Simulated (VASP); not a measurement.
# HoO3 (Fm-3m) in VASP: a series of runs

Runs on HoO3. Level: PBE. Tasks: single point, relaxation of cell and atoms.

Everything below comes from runs of VASP 6.6.1. Logs are shortened: lines on timing, memory, paths and dates and some standing lists are left out, and cuts for length are marked.

## (1) The cell of the first run

Symmetry: Fm-3m, No. 225, cubic system. The conventional cell has a = 5.529 Å, b = 5.529 Å, c = 5.529 Å, α = 90.00°, β = 90.00°, γ = 90.00°. Ho (site symmetry m-3m) has 14 O at 2.39 to 2.76 Å within 3.2 Å. Within 3.2 Å of O (site symmetry -43m) lie 4 Ho at 2.39 Å and 10 O at 2.39 to 2.76 Å. Within 3.2 Å of O (site symmetry m-3m) lie 8 O at 2.39 Å and 6 Ho at 2.76 Å.

The cell was generated, and may not be a known phase.

## (2) Single point, PBE

INCAR reads:

```
ALGO = Normal
EDIFF = 1E-6
ENCUT = 600
GGA = PE
GGA_COMPAT = F
ISIF = 2
ISMEAR = 0
LASPH = T
LCHARG = F
LMAXMIX = 6
LREAL = F
LWAVE = F
NBANDS = 22
NELM = 200
PREC = Accurate
SIGMA = 0.1
```

KPOINTS reads:

```
k-points
0
Gamma
  14 14 14
```

POSCAR reads:

```
HoO3
1.0
    0.0000000000      2.7642667658      2.7642667658
    2.7642667658      0.0000000000      2.7642667658
    2.7642667658      2.7642667658      0.0000000000
Ho O
1 3
Direct
    0.0000000000      0.0000000000      0.0000000000
    0.2500000000      0.2500000000      0.2500000000
    0.7500000000      0.7500000000      0.7500000000
    0.5000000000      0.5000000000      0.5000000000
```

Potentials or basis: VASP PAW PBE potentials, release 64 (Ho_3, O), 4f in core.

Launch:

```bash
$ cat potpaw_PBE.64/Ho_3/POTCAR potpaw_PBE.64/O/POTCAR > POTCAR
$ mpirun -np 1 vasp_std > vasp.out
```

OUTCAR:

```text
EDIFF = 1E-6
   ENCUT = 600
   GGA = PE
   ISIF = 2
   ISMEAR = 0
   LASPH = T
   LREAL = F
   NELM = 200
   PREC = Accurate

 ion  position               nearest neighbor table
   1  0.000  0.000  0.000-   3 2.39   3 2.39   3 2.39   2 2.39   2 2.39   2 2.39   3 2.39   2 2.39
                             4 2.76   4 2.76   4 2.76   4 2.76   4 2.76   4 2.76
   2  0.250  0.250  0.250-   1 2.39   1 2.39   1 2.39   1 2.39
   3  0.750  0.750  0.750-   1 2.39   1 2.39   1 2.39   1 2.39
   4  0.500  0.500  0.500-   1 2.76   1 2.76   1 2.76   1 2.76   1 2.76   1 2.76

  LATTYP: Found a face centered cubic cell.
 ALAT       =     5.5285335316

  Lattice vectors:

 A1 = (   0.0000000000,   2.7642667658,   2.7642667658)
 A2 = (   2.7642667658,   0.0000000000,   2.7642667658)
 A3 = (   2.7642667658,   2.7642667658,   0.0000000000)

Analysis of symmetry for initial positions (statically):
=====================================================================
 Subroutine PRICEL returns:
 Original cell was already a primitive cell.

 Routine SETGRP: Setting up the symmetry group for a
 face centered cubic supercell.

 Subroutine GETGRP returns: Found 48 space group operations
 (whereof 48 operations were pure point group operations)
 out of a pool of 48 trial point group operations.

The static configuration has the point symmetry O_h .

Analysis of symmetry for dynamics (positions and initial velocities):
=====================================================================
 Subroutine PRICEL returns:
 Original cell was already a primitive cell.

 Routine SETGRP: Setting up the symmetry group for a
 face centered cubic supercell.

 Subroutine GETGRP returns: Found 48 space group operations
 (whereof 48 operations were pure point group operations)
 out of a pool of 48 trial point group operations.

The dynamic configuration has the point symmetry O_h .

 Subroutine INISYM returns: Found 48 space group operations
 (whereof 48 operations are pure point group operations),
 and found     1 'primitive' translations

----------------------------------------------------------------------------------------

                                     Primitive cell

  volume of cell :      42.2445

  direct lattice vectors                    reciprocal lattice vectors
     0.000000000  2.764266766  2.764266766    -0.180879793  0.180879793  0.180879793
     2.764266766  0.000000000  2.764266766     0.180879793 -0.180879793  0.180879793
     2.764266766  2.764266766  0.000000000     0.180879793  0.180879793 -0.180879793

  length of vectors
     3.909263550  3.909263550  3.909263550     0.313292991  0.313292991  0.313292991

  position of ions in fractional coordinates (direct lattice)
     0.000000000  0.000000000  0.000000000
     0.250000000  0.250000000  0.250000000
     0.750000000  0.750000000  0.750000000
     0.500000000  0.500000000  0.500000000

  ion indices of the primitive-cell ions
   primitive index   ion index
                 1           1
                 2           2
                 3           3
                 4           4

----------------------------------------------------------------------------------------

 KPOINTS: k-points

Automatic generation of k-mesh.
 Grid dimensions read from file:
 generate k-points for:   14   14   14

 Generating k-lattice:

  Cartesian coordinates                     Fractional coordinates (reciprocal lattice)
    -0.012919985  0.012919985  0.012919985     0.071428571  0.000000000  0.000000000
     0.012919985 -0.012919985  0.012919985     0.000000000  0.071428571  0.000000000
     0.012919985  0.012919985 -0.012919985     0.000000000  0.000000000  0.071428571

  Length of vectors
     0.022378071  0.022378071  0.022378071

  Shift w.r.t. Gamma in fractional coordinates (k-lattice)
     0.000000000  0.000000000  0.000000000

 Subroutine IBZKPT returns following result:
 ===========================================

 Found    104 irreducible k-points:

 Following reciprocal coordinates:
            Coordinates               Weight
  0.000000  0.000000  0.000000      1.000000
  0.071429  0.000000  0.000000      8.000000
  0.142857  0.000000  0.000000      8.000000
  0.214286  0.000000  0.000000      8.000000
  0.285714  0.000000  0.000000      8.000000
  0.357143  0.000000  0.000000      8.000000
[... 16 lines left out ...]
  0.214286  0.142857  0.000000     24.000000
  0.285714  0.142857  0.000000     24.000000
 [... further k-points ...]
   k-points           NKPTS =    104   k-points in BZ     NKDIM =    104   number of bands    NBANDS=     22
   number of dos      NEDOS =    301   number of ions     NIONS =      4
   total plane-waves  NPLWV =  32768
   dimension x,y,z NGX =    32 NGY =   32 NGZ =   32
   dimension x,y,z NGXF=    64 NGYF=   64 NGZF=   64
   ions per type =               1   3
   NGX,Y,Z   is equivalent  to a cutoff of  13.61, 13.61, 13.61 a.u.
   NGXF,Y,Z  is equivalent  to a cutoff of  27.22, 27.22, 27.22 a.u.
 SYSTEM =  unknown system
   PREC   = accura    normal or accurate (medium, high low for compatibility)
   ISTART =      0    job   : 0-new  1-cont  2-samecut
   ICHARG =      2    charge: 1-file 2-atom 10-const
   ISPIN  =      1    spin polarized calculation?
   LNONCOLLINEAR =      F non collinear calculations
   LSORBIT =      F    spin-orbit coupling
   LASPH  =      T    aspherical Exc in radial PAW
   ENCUT  =  600.0 eV  44.10 Ry    6.64 a.u.   7.81  7.81  7.81*2*pi/ulx,y,z
   NELM   =    200;   NELMIN=  2; NELMDL= -5     # of ELM steps
   EDIFF  = 0.1E-05   stopping-criterion for ELM
   LREAL  =      F    real-space projection
   EDIFFG = 0.1E-04   stopping-criterion for IOM
   NSW    =      0    number of steps for IOM
   IBRION =     -1    ionic relax: 0-MD 1-quasi-New 2-CG
   NFREE  =      0    steps in history (QN), initial steepest desc. (CG)
   ISIF   =      2    stress and relaxation
   ISYM   =      2    0-nonsym 1-usesym 2-fastsym
   POTIM  = 0.5000    time-step for ionic-motion
   TEBEG  =    0.0;   TEEND  =   0.0 temperature during run
   PSTRESS=    0.0 pullay stress
   NELECT =      27.0000    total number of electrons
   NUPDOWN=      -1.0000    fix difference up-down
   EMIN   =  10.00;   EMAX   =-10.00  energy-range for DOS
   EFERMI =   0.00;   METHOD = LEGACY
   ISMEAR =     0;   SIGMA  =   0.10  broadening in eV -4-tet -1-fermi 0-gaus
   EFERMI_NEDOS =   21; number of points for ismear=-14 and -15
   IALGO  =     38    algorithm
   IMIX   =      4    mixing-type and parameters
     AMIX     =   0.40;   BMIX     =  1.00
     AMIX_MAG =   1.60;   BMIX_MAG =  1.00
  volume/ion in A,a.u.               =      10.56        71.27
  Fermi-wavevector in a.u.,A,eV,Ry     =   1.410174  2.664843 27.056431  1.988592
  Thomas-Fermi vector in A             =   2.532155
   LORBIT       =      0    0 simple, 1 ext, 2 COOP (PROOUT), +10 PAW based schemes
   GGA     = PE    functional components
   LHFCALC =     F    Hartree Fock is set to
   AEXX    =    0.0000 exact exchange contribution
   IVDW    =     0    specifies the selected vdW correction
   LEPSILON=     F    determine dielectric tensor
   LRPA    =     F    only Hartree local field effects (RPA)
 non-spin polarized calculation
 Gauss-broadening in eV      SIGMA  =   0.10
  energy-cutoff  :      600.00
  volume of cell :       42.24
 maximum number of plane-waves:      1423
   NGX = 15   NGY = 15   NGZ = 15

 number of electron      26.9999997 magnetization

 Free energy of the ion-electron system (eV)
  ---------------------------------------------------
  ext. energy  EPLUGINS =         0.00000000
  ---------------------------------------------------
  free energy    TOTEN  =       -24.53818611 eV

  energy without entropy =      -24.49312112  energy(sigma->0) =      -24.51565361

 E-fermi :   2.7995     XC(G=0): -11.9405

 val. band max:        2.7985594983   @ k =  -0.2857   0.4286   0.2143
 cond. band min:       2.8043004573   @ k =  -0.3571   0.4286   0.0714
 fundamental gap:      0.0057409590
 Fermi energy:         2.7995056227

 k-point     1 :       0.0000    0.0000    0.0000
  band No.  band energies     occupation
      1     -18.6336      2.00000
      2     -18.6336      2.00000
      3     -18.6336      2.00000
      4     -15.8487      2.00000
      5     -13.0009      2.00000
      6     -12.3141      2.00000
[... 14 lines left out ...]
     21      13.1913      0.00000
     22      21.5329      0.00000

 k-point     2 :       0.0714    0.0000    0.0000
  band No.  band energies     occupation
      1     -18.6899      2.00000
      2     -18.6361      2.00000
      3     -18.6361      2.00000
      4     -15.7571      2.00000
      5     -13.0270      2.00000
      6     -12.3421      2.00000
[... 14 lines left out ...]
     21      13.1523      0.00000
     22      21.4326      0.00000

 k-point     3 :       0.1429    0.0000    0.0000
  band No.  band energies     occupation
      1     -18.8325      2.00000
      2     -18.6431      2.00000
      3     -18.6431      2.00000
      4     -15.5144      2.00000
      5     -13.0962      2.00000
      6     -12.4227      2.00000
[... 14 lines left out ...]
     21      13.0414      0.00000
     22      20.9930      0.00000

 k-point     4 :       0.2143    0.0000    0.0000
  band No.  band energies     occupation
      1     -19.0096      2.00000
      2     -18.6532      2.00000
      3     -18.6532      2.00000
      4     -15.1880      2.00000
      5     -13.1944      2.00000
      6     -12.5361      2.00000
[... 14 lines left out ...]
     21      13.4983      0.00000
     22      20.4021      0.00000

 k-point     5 :       0.2857    0.0000    0.0000
  band No.  band energies     occupation
      1     -19.1786      2.00000
      2     -18.6643      2.00000
      3     -18.6643      2.00000
      4     -14.8419      2.00000
      5     -13.3250      2.00000
      6     -12.6372      2.00000
[... 14 lines left out ...]
     21      14.2303      0.00000
     22      19.7304      0.00000

 k-point     6 :       0.3571    0.0000    0.0000
  band No.  band energies     occupation
      1     -19.3131      2.00000
      2     -18.6743      2.00000
      3     -18.6743      2.00000
      4     -14.5183      2.00000
      5     -13.5041      2.00000
      6     -12.6813      2.00000
[... 14 lines left out ...]
     21      14.9950      0.00000
     22      19.0323      0.00000

 k-point     7 :       0.4286    0.0000    0.0000
  band No.  band energies     occupation
      1     -19.3986      2.00000
      2     -18.6812      2.00000
      3     -18.6812      2.00000
      4     -14.2306      2.00000
      5     -13.7252      2.00000
      6     -12.6763      2.00000
[... 324 lines left out ...]
      6     -12.4841      2.00000
[... 14 lines left out ...]
     21      13.2351      0.00000
     22      20.4826      0.00000

 k-point    21 :      -0.0714    0.0714    0.0000
  band No.  band energies     occupation
      1     -18.7682      2.00000
      2     -18.6491      2.00000
      3     -18.6368      2.00000
      4     -15.6164      2.00000
      5     -13.0671      2.00000
      6     -12.3882      2.00000
[... 14 lines left out ...]
     21      13.1078      0.00000
     22      21.0032      0.00000

 k-point    22 :       0.1429    0.1429    0.0000
  band No.  band energies     occupation
      1     -18.8610      2.00000
      2     -18.6602      2.00000
      3     -18.6602      2.00000
      4     -15.4144      2.00000
      5     -13.1322      2.00000
      6     -12.4571      2.00000
[... 14 lines left out ...]
     21      12.9601      0.00000
     22      19.8310      0.00000

 k-point    23 :       0.2143    0.1429    0.0000
  band No.  band energies     occupation
      1     -18.9756      2.00000
      2     -18.6747      2.00000
      3     -18.6734      2.00000
      4     -15.1784      2.00000
      5     -13.2028      2.00000
      6     -12.5476      2.00000
[... 14 lines left out ...]
     21      13.4659      0.00000
     22      19.2523      0.00000

 k-point    24 :       0.2857    0.1429    0.0000
  band No.  band energies     occupation
      1     -19.1080      2.00000
      2     -18.6977      2.00000
      3     -18.6863      2.00000
      4     -14.8839      2.00000
      5     -13.2850      2.00000
      6     -12.6681      2.00000
[... 14 lines left out ...]
     21      14.0918      0.00000
     22      18.8449      0.00000

 [... further k-points ...]
[... 5 lines left out ...]
  --------------------------------------------------------------------------------------
  -------------------------------------------------------------------------------------
  Total        0.0231038      0.0231038      0.0231038      0.0000000      0.0000000      0.0000000
  in kB        0.8762427      0.8762427      0.8762427      0.0000000      0.0000000      0.0000000
  external PRESSURE =       0.8762427 kB  Pullay stress =       0.0000000 kB

 VOLUME and BASIS-vectors are now :
 -----------------------------------------------------------------------------
  energy-cutoff  :      600.00
  volume of cell :       42.24
      direct lattice vectors                 reciprocal lattice vectors
     0.000000000  2.764266766  2.764266766    -0.180879793  0.180879793  0.180879793
     2.764266766  0.000000000  2.764266766     0.180879793 -0.180879793  0.180879793
     2.764266766  2.764266766  0.000000000     0.180879793  0.180879793 -0.180879793

 POSITION                                       TOTAL-FORCE (eV/Angst)
 -----------------------------------------------------------------------------------
      0.00000      0.00000      0.00000        -0.000000      0.000000     -0.000000
      1.38213      1.38213      1.38213        -0.000000     -0.000000     -0.000000
      4.14640      4.14640      4.14640         0.000000      0.000000      0.000000
      2.76427      2.76427      2.76427        -0.000000      0.000000     -0.000000
 -----------------------------------------------------------------------------------
    total drift:                                0.000000     -0.000000      0.000000

  FREE ENERGIE OF THE ION-ELECTRON SYSTEM (eV)
  ---------------------------------------------------
  free  energy   TOTEN  =       -24.5381861076 eV

  energy  without entropy=      -24.4931211200  energy(sigma->0) =      -24.51565361
```

It took 1.7 min on 1 thread of Intel Xeon Platinum 8259CL at 2.50GHz (Skylake/Cascade Lake), shared host; peak memory 0.25 GiB.

Results:

- Free energy: -24.5382 eV
- Pressure: 0.1 GPa
- Band gap on the k mesh: zero (an odd number of electrons rules out a gap without spin polarisation)

Caveat: spin-orbit coupling is left out, which moves the levels of the heavy elements; the 4f electrons are frozen in the core, so they carry no moment and show no levels; an odd number of electrons without spin polarisation forces a metal; a magnetic or distorted state may lie lower; the run has no spin polarisation.

## (3) Relaxation of cell and atoms, PBE

INCAR reads:

```
SYSTEM = HoO3
  PREC = Accurate
  ENCUT = 600
  EDIFF = 1E-7
  ISMEAR = 0
  SIGMA = 0.1
  LREAL = .False.
  LASPH = .True.
  NELM = 200
  ALGO = Normal
  ISIF = 3
  LWAVE = .False.
  LCHARG = .False.
  GGA = PE
  IBRION = 2
  NSW = 100
  EDIFFG = -0.01
  GGA_COMPAT = .False.
  NELMIN = 4
  LMAXMIX = 6
```

KPOINTS reads:

```
regular mesh
0
Gamma
  14 14 14
  0 0 0
```

POSCAR reads:

```
HoO3
1.0
    0.0000000000      2.7648435793      2.7648435793
    2.7648435793      0.0000000000      2.7648435793
    2.7648435793      2.7648435793      0.0000000000
Ho O
1 3
Direct
    0.0000000000      0.0000000000      0.0000000000
    0.2500000000      0.2500000000      0.2500000000
    0.7500000000      0.7500000000      0.7500000000
    0.5000000000      0.5000000000      0.5000000000
```

Potentials or basis: VASP PAW PBE potentials, release 64 (Ho_3, O), 4f in core.

Launch:

```bash
$ cat potpaw_PBE.64/Ho_3/POTCAR potpaw_PBE.64/O/POTCAR > POTCAR
$ mpirun -np 1 vasp_std > vasp.out
```

Run time: 98 s. Hardware: 1 thread of Intel Xeon Platinum 8259CL at 2.50GHz (Skylake/Cascade Lake), shared host; peak memory 0.24 GiB.

It converged, with:

```yaml
Free_energy: -24.5382 eV
Pressure_after_relaxing: 0.0 GPa
Band_gap_on_the_k_mesh: zero (an odd number of electrons rules out a gap without spin polarisation)
```

Final structure:
```
Ho O
1.0
     0.00000    2.76484    2.76484
     2.76484    0.00000    2.76484
     2.76484    2.76484    0.00000
Ho O
1 3
Direct
  0.00000 0.00000 0.00000
  0.25000 0.25000 0.25000
  0.75000 0.75000 0.75000
  0.50000 0.50000 0.50000
```

Levels at points of the mesh, in eV from the Fermi level:
| k point | band 11 | band 12 | band 13 | band 14 | band 15 | band 16 |
| --- | --- | --- | --- | --- | --- | --- |
| (0.00, 0.00, 0.00) | -2.72 | -2.72 | 0.37 | 0.37 | 0.37 | 5.55 |
| (0.50, 0.00, 0.00) | -1.49 | -1.32 | -0.40 | -0.40 | 0.08 | 7.92 |
| (0.50, 0.50, 0.00) | -1.14 | -1.14 | -0.36 | 0.34 | 0.34 | 6.89 |

Caveat: the relaxation stopped at its first step, so nothing moved; spin-orbit coupling is left out, which moves the levels of the heavy elements; the 4f electrons are frozen in the core, so they carry no moment and show no levels; an odd number of electrons without spin polarisation forces a metal; a magnetic or distorted state may lie lower; the run has no spin polarisation.
